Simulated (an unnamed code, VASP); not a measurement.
Zn3F: VASP beside the unnamed code

INCAR

```
ALGO = Normal
EDIFF = 1E-7
EDIFFG = -0.04
ENCUT = 600
GGA = PE
IBRION = 2
ISIF = 3
ISMEAR = 0
LASPH = T
LCHARG = F
LREAL = F
LWAVE = F
NELM = 80
NSW = 90
PREC = Accurate
SIGMA = 0.1
```

KPOINTS

```
k-points
0
Gamma
  3 3 6
```

Contents of POSCAR:

```
Zn3F
1.0
    6.0139991353      0.0000000000      0.0000000000
   -3.0069995676      5.2082760295      0.0000000000
    0.0000000000      0.0000000000      3.4068101426
Zn F
6 2
Direct
    0.3850600000      0.2987800000      0.2500000000
    0.0862800000      0.3850600000      0.7500000000
    0.7012200000      0.0862800000      0.2500000000
    0.6149400000      0.7012200000      0.7500000000
    0.9137200000      0.6149400000      0.2500000000
    0.2987800000      0.9137200000      0.7500000000
    0.3333333333      0.6666666667      0.2500000000
    0.6666666667      0.3333333333      0.7500000000
```

Input for the unnamed code:

```yaml
crystal:
  lattice:
    - [6.0139991353, 0.0, 0.0]
    - [-3.0069995676, 5.2082760295, 0.0]
    - [0.0, 0.0, 3.4068101426]
  atoms:
    - { symbol: Zn, position: [0.38506, 0.29878, 0.25] }
    - { symbol: Zn, position: [0.08628, 0.38506, 0.75] }
    - { symbol: Zn, position: [0.70122, 0.08628, 0.25] }
    - { symbol: Zn, position: [0.61494, 0.70122, 0.75] }
    - { symbol: Zn, position: [0.91372, 0.61494, 0.25] }
    - { symbol: Zn, position: [0.29878, 0.91372, 0.75] }
    - { symbol: F, position: [0.3333333333, 0.6666666667, 0.25] }
    - { symbol: F, position: [0.6666666667, 0.3333333333, 0.75] }
basis:
  ecutwfc: 420
kpoints:
  mp_grid: { grid: [3, 3, 6] }
hamiltonian:
  xc: pbe
scf:
  occupations: { method: gaussian, width: 0.1 }
  lower_state_search: "off"
output:
  forces: true
  stress: true
  eigenvalues: true
relax:
  adjacent_minimum: "off"
  f_tol: 0.04
  max_steps: 70
  cell: { stress_tol: 0.4 }
```

Alike in both runs: task relaxation of cell and atoms; functional PBE; k mesh 3 × 3 × 6; occupations gaussian, width 0.1 eV; no spin polarisation.

|  | VASP | unnamed code |
| --- | --- | --- |
| version | VASP 6.6.1 | unnamed code |
| potentials or method | VASP PAW PBE potentials, release 64 (Zn, F), cutoff 600 eV | scalar-relativistic, plane waves, PAW |
| valence electrons in the cell | 86 | 86 |

|  | VASP | unnamed code | unnamed code less VASP |
| --- | --- | --- | --- |
| gap on the k mesh at the Fermi level, each at its own relaxed structure (eV) | none | none | - |
| relaxed volume (Å³/atom) | 15.87 | 16.06 | +0.188 |
| relaxed cell length with the largest relative difference (Å) | 7.286 | 7.350 | +0.0643 |

A gap of «none» marks a metal or a gap that the smearing closes.

The k mesh is coarse, so the values compare programs but aren't converged. Noted on VASP's run: the volume moved by over 15 %.

Time and hardware:

- unnamed code: 112 s of wall time on 1 thread of an Arm Neoverse V2, started by `dft run input.yaml --threads 1 --pin off --max-ram 2560MiB --backend cpu --events-out ev --progress --plain --runs-dir out`.

Each run was timed once on a shared host, so it is rough. The unnamed code's time covers its whole relaxation, of 16 steps. The unnamed code was a development build.
